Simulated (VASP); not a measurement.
# Li16Nb16O47 (a cell with a defect) in VASP: notebook

Li16Nb16O47 (a cell with a defect) is run at these levels: PBE; tasks: single point.

Everything below comes from runs of VASP 6.6.1. Logs are shortened: lines on timing, memory, paths and dates and some standing lists are left out, and cuts for length are marked.

## (1) The cell of the first run

The cell holds a defect, 79 atoms: a = 11.101 Å, b = 11.101 Å, c = 11.101 Å, α = 55.75°, β = 55.75°, γ = 55.75°.

## (2) Single point, PBE

INCAR

```
  PREC = Accurate
  ENCUT = 650
  EDIFF = 1E-6
  ISMEAR = -1
  SIGMA = 0.01
  LREAL = Auto
  LASPH = True
  NELM = 120
  ALGO = Normal
  ISIF = 2
  LWAVE = False
  LCHARG = True
  GGA = PE
  LELF = True
  LVHAR = True
  NBANDS = 314
  GGA_COMPAT = False
```

KPOINTS

```
regular mesh
0
Gamma
  1 1 1
```

POSCAR

```
Li16Nb16O47
1.0
    5.1899002700      2.9963903200      9.3444465000
   -5.1899002700      2.9963903200      9.3444465000
    0.0000000000     -5.9927806400      9.3444465000
Li Nb O
16 16 47
Direct
    0.3594509232      0.3586283641      0.3557176465
    0.1067129044      0.0909588445      0.1207832821
    0.3572586851      0.3621071405      0.8591228522
    0.1084526531      0.1077757615      0.6075708335
    0.3611758608      0.8589453488      0.3584839010
    0.1089611190      0.6130160842      0.1095273701
    0.3570817881      0.8587577095      0.8602134820
    0.1092506475      0.6077800730      0.6102923050
    0.8593356855      0.3556726353      0.3586230333
    0.6072886160      0.1089158409      0.1087849098
    0.8565779991      0.3611875549      0.8609375560
    0.6086398225      0.1099591417      0.6075606966
    0.8615160610      0.8578568384      0.3590986291
    0.6071157063      0.6084149606      0.1069866165
    0.8540048986      0.8717275899      0.8523072060
    0.6072359240      0.6094612076      0.6101193631
    0.4992870750      0.4990708858      0.5003602351
    0.2452078669      0.2508151038      0.2490482328
    0.4986102488      0.4989405057      0.9992869394
    0.2501431041      0.2512200034      0.7431440979
    0.4973596523      1.0010776168      0.4985488553
    0.2513616501      0.7458133480      0.2511172362
    0.4987638686      0.9997625130      1.0004417489
    0.2492788192      0.7485861016      0.7496841716
    0.9989533224      0.4986338818      0.5017873976
    0.7489069983      0.2474750122      0.2500763003
    0.9823344715      0.5241670933      0.9989462431
    0.7494711854      0.2508215264      0.7480142639
    1.0008959798      0.9974277051      0.4993282627
    0.7480872596      0.7510472394      0.2538346041
    0.9992828924      1.0013825474      0.9979718792
    0.7464741476      0.7522802322      0.7478525220
    0.1383580841      0.3215908922      0.4435653196
    0.3194369595      0.4454756050      0.1397522543
    0.4458322706      0.1399878579      0.3200051658
    0.1942498046      0.0694568479      0.3916205518
    0.3883343045      0.1960770456      0.0702894929
    0.0700586377      0.3849030307      0.1934805909
    0.3204298809      0.4449869950      0.6373007703
    0.4347310574      0.1438672794      0.8280927926
    0.1891358094      0.0786460177      0.8974815194
    0.3973538154      0.1968944720      0.5649205301
    0.0657014823      0.3923607458      0.7005285991
    0.1399543323      0.8184546535      0.4467107289
    0.3219437349      0.9420502558      0.1427124418
    0.4461172839      0.6393204184      0.3202146282
    0.1954781004      0.5680773604      0.3925461873
    0.3904334535      0.6936963137      0.0712685756
    0.0731109698      0.8883719150      0.1959200711
    0.1428891356      0.8223097056      0.9433364584
    0.3185957217      0.9484374970      0.6402812488
    0.4445584705      0.6399655010      0.8204211743
    0.1936653261      0.5715589074      0.8886887083
    0.3925698011      0.6953386249      0.5689175829
    0.0697637313      0.8898440370      0.6958638533
    0.6423112118      0.3215900200      0.4433601828
    0.8254825497      0.4398616522      0.1347338016
    0.9451632106      0.1367168471      0.3215934385
    0.6968352054      0.0680894049      0.3901165149
    0.8889607810      0.1933279534      0.0714785861
    0.5706926273      0.3890413525      0.1950774903
    0.6397042058      0.3205753374      0.9455244014
    0.8197155940      0.4442981681      0.6416783514
    0.9456599607      0.1401132676      0.8194008234
    0.6932052172      0.0725185311      0.8902373619
    0.8890855572      0.1949240488      0.5709875091
    0.5700573318      0.3911943572      0.6944050693
    0.6384886533      0.8198501345      0.4467402343
    0.8228218116      0.9441010207      0.1389904822
    0.9437973232      0.6409841827      0.3242513084
    0.6984539004      0.5701460399      0.3870386254
    0.8978563912      0.6957318907      0.0708937182
    0.5705039079      0.8921281999      0.1968626520
    0.6425969315      0.8211065274      0.9441404943
    0.8194218953      0.9462626756      0.6407878724
    0.9487666641      0.6404832836      0.8120152316
    0.6929915685      0.5728073708      0.8897685414
    0.8872022814      0.6969620169      0.5705082122
    0.5669923334      0.8926066828      0.6964989400
```

Potentials or basis: VASP PAW PBE potentials, release 64 (Li_sv, Nb_sv, O).

Command:

```bash
$ cat potpaw_PBE.64/Li_sv/POTCAR potpaw_PBE.64/Nb_sv/POTCAR potpaw_PBE.64/O/POTCAR > POTCAR
$ mpirun -np 1 vasp_gam > vasp.out
```

OUTCAR:

```text
PREC = Accurate
   ENCUT = 650
   EDIFF = 1E-6
   ISMEAR = -1
   LREAL = Auto
   LASPH = True
   NELM = 120
   ISIF = 2
   GGA = PE

 ion  position               nearest neighbor table
   1  0.359  0.359  0.356-  61 2.07  42 2.09  47 2.09  34 2.23  35 2.24  33 2.27
   2  0.107  0.091  0.121-  58 2.05  45 2.06  49 2.09  41 2.17  60 2.27
   3  0.357  0.362  0.859-  53 2.06  37 2.08  67 2.09  40 2.23
   4  0.108  0.108  0.608-  51 2.07  64 2.09  33 2.10  36 2.23  55 2.24  66 2.25
   5  0.361  0.859  0.358-  73 2.07  54 2.07  36 2.09  45 2.24  46 2.27
   6  0.109  0.613  0.110-  34 2.08  50 2.08  70 2.10  72 2.19
   7  0.357  0.859  0.860-  79 2.08  48 2.09  41 2.18  50 2.20  51 2.26  52 2.26
   8  0.109  0.608  0.610-  76 2.00  39 2.06  44 2.07  43 2.24  47 2.25
   9  0.859  0.356  0.359-  38 2.07  66 2.08  71 2.09  56 2.22  58 2.25
  10  0.607  0.109  0.109-  35 2.08  62 2.09  69 2.11  73 2.22  65 2.24  37 2.25
  11  0.857  0.361  0.861-  43 2.06  77 2.08  60 2.09  62 2.25  63 2.26
  12  0.609  0.110  0.608-  75 2.08  56 2.09  40 2.18  42 2.20  79 2.25  59 2.26
  13  0.862  0.858  0.359-  78 2.06  59 2.07  49 2.08  70 2.23  69 2.27
  14  0.607  0.608  0.107-  46 2.09  74 2.11  57 2.13  48 2.22  77 2.22  61 2.24
  15  0.854  0.872  0.852-  65 2.02  55 2.06  75 2.19  72 2.21  74 2.24
  16  0.607  0.609  0.610-  52 2.07  68 2.07  63 2.09  54 2.23  67 2.25
  17  0.499  0.499  0.500-  39 1.88  56 1.89  46 1.89  67 2.15  54 2.16  71 2.19
[... 48 lines left out ...]
  66  0.889  0.195  0.571-  28 1.87   9 2.08  29 2.18   4 2.25
  67  0.570  0.391  0.694-  28 1.88   3 2.09  17 2.15  16 2.25
  68  0.638  0.820  0.447-  21 1.89  16 2.07  30 2.12
  69  0.823  0.944  0.139-  31 1.88  10 2.11  30 2.15  13 2.27
  70  0.944  0.641  0.324-  25 1.88   6 2.10  30 2.16  13 2.23
  71  0.698  0.570  0.387-  30 1.87   9 2.09  17 2.19
  72  0.898  0.696  0.071-  30 1.93  27 2.00   6 2.19  15 2.21
  73  0.571  0.892  0.197-  30 1.88   5 2.07  23 2.18  10 2.22
  74  0.643  0.821  0.944-  23 1.89  14 2.11  32 2.17  15 2.24
  75  0.819  0.946  0.641-  29 1.89  12 2.08  32 2.17  15 2.19
  76  0.949  0.640  0.812-  27 1.85   8 2.00  32 2.18
  77  0.693  0.573  0.890-  32 1.88  11 2.08  19 2.17  14 2.22
  78  0.887  0.697  0.571-  32 1.87  13 2.06  25 2.17
  79  0.567  0.893  0.696-  32 1.87   7 2.08  21 2.18  12 2.25

  LATTYP: Found a trigonal (rhomboedric) cell.
 ALAT       =    11.1009954578
 COS(alpha) =     0.5628563531

  Lattice vectors:

 A1 = (   5.1899002700,   2.9963903200,   9.3444465000)
 A2 = (  -5.1899002700,   2.9963903200,   9.3444465000)
 A3 = (   0.0000000000,  -5.9927806400,   9.3444465000)

Analysis of symmetry for initial positions (statically):
=====================================================================
 Subroutine PRICEL returns:
 Original cell was already a primitive cell.

 Routine SETGRP: Setting up the symmetry group for a
 trigonal (rhombohedral) supercell.

 Subroutine GETGRP returns: Found  1 space group operations
 (whereof  1 operations were pure point group operations)
 out of a pool of 12 trial point group operations.

The static configuration has the point symmetry C_1 .

Analysis of symmetry for dynamics (positions and initial velocities):
=====================================================================
 Subroutine PRICEL returns:
 Original cell was already a primitive cell.

 Routine SETGRP: Setting up the symmetry group for a
 trigonal (rhombohedral) supercell.

 Subroutine GETGRP returns: Found  1 space group operations
 (whereof  1 operations were pure point group operations)
 out of a pool of 12 trial point group operations.

The dynamic configuration has the point symmetry C_1 .

 Subroutine INISYM returns: Found  1 space group operations
 (whereof  1 operations are pure point group operations),
 and found     1 'primitive' translations
[... 192 lines left out ...]

  Length of vectors
     0.116824313  0.116824313  0.116824313

  Shift w.r.t. Gamma in fractional coordinates (k-lattice)
     0.000000000  0.000000000  0.000000000

[... 35 lines left out ...]
   TEBEG  =    0.0;   TEEND  =   0.0 temperature during run
   PSTRESS=    0.0 pullay stress
   NELECT =     538.0000    total number of electrons
   NUPDOWN=      -1.0000    fix difference up-down
   EMIN   =  10.00;   EMAX   =-10.00  energy-range for DOS
   EFERMI =   0.00;   METHOD = LEGACY
   ISMEAR =    -1;   SIGMA  =   0.01  broadening in eV -4-tet -1-fermi 0-gaus
   EFERMI_NEDOS =   21; number of points for ismear=-14 and -15
   IALGO  =     38    algorithm
   IMIX   =      4    mixing-type and parameters
     AMIX     =   0.40;   BMIX     =  1.00
     AMIX_MAG =   1.60;   BMIX_MAG =  1.00
  volume/ion in A,a.u.               =      11.04        74.48
  Fermi-wavevector in a.u.,A,eV,Ry     =   1.393739  2.633785 26.429439  1.942509
  Thomas-Fermi vector in A             =   2.517356
   LORBIT       =      0    0 simple, 1 ext, 2 COOP (PROOUT), +10 PAW based schemes
   GGA     = PE    functional components
   LHFCALC =     F    Hartree Fock is set to
   AEXX    =    0.0000 exact exchange contribution
   IVDW    =     0    specifies the selected vdW correction
   LEPSILON=     F    determine dielectric tensor
   LRPA    =     F    only Hartree local field effects (RPA)
 non-spin polarized calculation
  energy-cutoff  :      650.00
  volume of cell :      871.89
 maximum number of plane-waves:     16415
 NGX is ok and might be reduce to    96
   NGX = 47   NGY = 47   NGZ = 47

 number of electron     537.9999993 magnetization

 Free energy of the ion-electron system (eV)
  ---------------------------------------------------
  ext. energy  EPLUGINS =         0.00000000
  ---------------------------------------------------
  free energy    TOTEN  =      -629.38798951 eV

  energy without entropy =     -629.38798951  energy(sigma->0) =     -629.38798951

 E-fermi :   6.6238     XC(G=0): -10.6143

 val. band max:        6.4013877249   @ k =   0.0000   0.0000   0.0000
 cond. band min:       6.8463926507   @ k =   0.0000   0.0000   0.0000
 fundamental gap:      0.4450049258
 Fermi energy:         6.6238006388

 k-point     1 :       0.0000    0.0000    0.0000
  band No.  band energies     occupation
      1     -50.9762      2.00000
      2     -50.9749      2.00000
      3     -50.9726      2.00000
      4     -50.9707      2.00000
      5     -50.9544      2.00000
      6     -50.9493      2.00000
[... 273 lines left out ...]
    280       7.2452      0.00000
    281       7.3334      0.00000
 [bands above 281 left out]

------------------------ aborting loop because EDIFF is reached ----------------------------------------

  FORCE on cell =-STRESS in cart. coord.  units (eV):
  Direction    XX          YY          ZZ          XY          YZ          ZX
  --------------------------------------------------------------------------------------
  -------------------------------------------------------------------------------------
  Total       -2.6234752     -0.9123642     -0.8000315     -1.0484763     -0.1046564      0.0644356
  in kB       -4.8208688     -1.6765502     -1.4701291     -1.9266683     -0.1923154      0.1184061
  external PRESSURE =      -2.6558494 kB  Pullay stress =       0.0000000 kB

 VOLUME and BASIS-vectors are now :
 -----------------------------------------------------------------------------
  energy-cutoff  :      650.00
  volume of cell :      871.89
      direct lattice vectors                 reciprocal lattice vectors
     5.189900270  2.996390320  9.344446500     0.096340965  0.055622482  0.035671811
    -5.189900270  2.996390320  9.344446500    -0.096340965  0.055622482  0.035671811
     0.000000000 -5.992780640  9.344446500     0.000000000 -0.111244964  0.035671811

 POSITION                                       TOTAL-FORCE (eV/Angst)
 -----------------------------------------------------------------------------------
      0.00427      0.01991     10.03404         0.001140     -0.001435     -0.000767
      0.08176     -0.13153      2.97579        -0.003777     -0.004137     -0.004261
     -0.02516     -2.99303     14.75010        -0.001891      0.003586      0.003675
      0.00351     -2.99313      7.69795        -0.000586      0.002666     -0.003396
     -2.58337      1.50764     14.75119         0.003411      0.000081      0.002112
     -2.61599      1.50695      7.76995        -0.004109     -0.000015     -0.001564
[... 71 lines left out ...]
      0.98733      1.32784     20.13422         0.005235     -0.009620     -0.007683
     -1.68991      0.19956     20.14754         0.004552      0.007910     -0.009709
 -----------------------------------------------------------------------------------
    total drift:                               -0.002914     -0.003552      0.018321

  FREE ENERGIE OF THE ION-ELECTRON SYSTEM (eV)
  ---------------------------------------------------
  free  energy   TOTEN  =      -629.3879895075 eV

  energy  without entropy=     -629.3879895073  energy(sigma->0) =     -629.38798951
```

Run time: 53 min. Hardware: 1 thread of Intel Xeon 8259CL, shared host; peak memory 1.6 GiB.

What came out:

- Free energy: -629.3880 eV
- Pressure: -0.3 GPa
- Largest force: 0.043 eV/Å

Forces on the atoms (eV/Å):
```
Li   0.001 -0.001 -0.001
Li  -0.004 -0.004 -0.004
Li  -0.002  0.004  0.004
Li  -0.001  0.003 -0.003
Li   0.003  0.000  0.002
Li  -0.004  0.000 -0.002
Li   0.001 -0.001 -0.005
Li   0.003  0.000 -0.003
Li   0.000  0.001 -0.002
Li   0.003 -0.001 -0.008
Li  -0.006 -0.003  0.000
Li   0.001  0.000 -0.002
Li   0.005  0.000  0.001
Li   0.000  0.001 -0.001
Li   0.002 -0.001 -0.003
Li  -0.001 -0.003 -0.005
Nb  -0.013 -0.006  0.037
Nb   0.000 -0.013  0.040
Nb   0.004  0.009  0.032
Nb   0.013  0.008  0.034
Nb   0.020  0.000  0.035
Nb   0.007 -0.009  0.037
Nb   0.005 -0.004  0.025
Nb  -0.002  0.012  0.025
Nb  -0.003 -0.003  0.027
Nb  -0.008 -0.005  0.031
Nb   0.011  0.000  0.041
Nb   0.000  0.001  0.025
Nb   0.003 -0.009  0.032
Nb   0.023  0.010  0.029
Nb  -0.003 -0.006  0.029
Nb  -0.005  0.005  0.032
O   -0.003  0.010 -0.011
O    0.005  0.000 -0.011
O   -0.005 -0.007 -0.009
O   -0.006 -0.005 -0.013
O    0.006  0.001 -0.014
O   -0.003  0.012 -0.019
O    0.009  0.001 -0.012
O   -0.013 -0.003 -0.015
O   -0.008  0.001 -0.007
O    0.001 -0.004 -0.013
O   -0.002  0.010 -0.010
O   -0.005  0.007 -0.011
O    0.010  0.003 -0.006
O   -0.007 -0.004 -0.013
O   -0.008  0.003 -0.006
O    0.004 -0.007 -0.010
O   -0.003  0.008 -0.015
O   -0.003  0.010 -0.007
O    0.005 -0.004 -0.010
O   -0.001 -0.014 -0.005
O   -0.006 -0.004 -0.016
O    0.004 -0.008 -0.008
O    0.010  0.007 -0.003
O    0.006  0.012 -0.017
O    0.008 -0.007 -0.013
O   -0.007 -0.004 -0.014
O   -0.010  0.006 -0.009
O    0.008 -0.010 -0.009
O    0.010  0.005 -0.009
O   -0.012  0.003 -0.005
O    0.008  0.004 -0.007
O   -0.003 -0.007 -0.011
O   -0.014  0.007 -0.005
O    0.005 -0.008 -0.010
O    0.006  0.009 -0.010
O   -0.013  0.004 -0.008
O    0.010  0.001 -0.003
O   -0.012 -0.003 -0.012
O   -0.012 -0.002 -0.007
O   -0.004 -0.017 -0.012
O   -0.009  0.008 -0.019
O   -0.003  0.005 -0.010
O    0.009  0.002 -0.013
O   -0.010 -0.005 -0.013
O   -0.009  0.003 -0.007
O    0.005 -0.010 -0.008
O    0.005  0.008 -0.010
```

Caveat: the k points lie up to 0.73 Å⁻¹ apart.

[end of part 1 of 2]
